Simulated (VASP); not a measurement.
A run of VASP 6.6.1 is set up as follows.

File POSCAR:

```
PbSe
1.0
   -0.0154480379      3.0818835560      3.0818835560
    3.0818835560     -0.0154480379      3.0818835560
    3.0818835560      3.0818835560     -0.0154480379
Pb Se
1 1
Direct
    0.0000000000      0.0000000000      0.0000000000
    0.5000000000      0.5000000000      0.5000000000
```

File INCAR.step1:

```
PREC = Accurate
ENCUT = 550
ISMEAR = 0
SIGMA = 0.01
LREAL = False
LASPH = True
NELM = 120
NBANDS = 17
GGA = PE
ALGO = Normal
EDIFF = 1E-5
LWAVE = True
LCHARG = False
GGA_COMPAT = False
```

Contents of INCAR.step2:

```
PREC = Accurate
ENCUT = 550
EDIFF = 1E-6
ISMEAR = 0
SIGMA = 0.01
LREAL = False
LASPH = True
NELM = 120
ALGO = Normal
ISIF = 2
LWAVE = False
LCHARG = False
METAGGA = R2SCAN
LMIXTAU = True
NBANDS = 17
ISTART = 1
GGA_COMPAT = False
```

Contents of KPOINTS:

```
Automatic mesh
0
Gamma
  6 6 6
```

Potentials or basis: VASP PAW PBE potentials, release 64 (Pb_d, Se).

Run with:

```sh
$ cat potpaw_PBE.64/Pb_d/POTCAR potpaw_PBE.64/Se/POTCAR > POTCAR
$ cp INCAR.step1 INCAR
$ mpirun -np 1 vasp_std > vasp.out
$ cp INCAR.step2 INCAR
$ mpirun -np 1 vasp_std > vasp.out
```

Question: Estimate the band gap on the k mesh.

Answer: 0.63 eV (least direct gap 0.67 eV).

Question: What does it give for the pressure?

Answer: 0.0 GPa.

Stress tensor (GPa, compression positive):
```
-0.05  0.09  0.09
 0.09 -0.05  0.09
 0.09  0.09 -0.05
```

Caveat: the cell differs from its parent crystal (equal xy, yz and zx engineering shears of -0.5 %); the PAW data sets were made with another functional, which shifts forces and pressure a little; spin-orbit coupling is left out, which moves the levels of the heavy elements. A k mesh can miss the band edges.

The r2SCAN single point behind this (2 atoms in its input) took 1.7 min of wall time on one MPI rank of Intel Xeon (Emerald Rapids). The host was shared, so the time is rough.
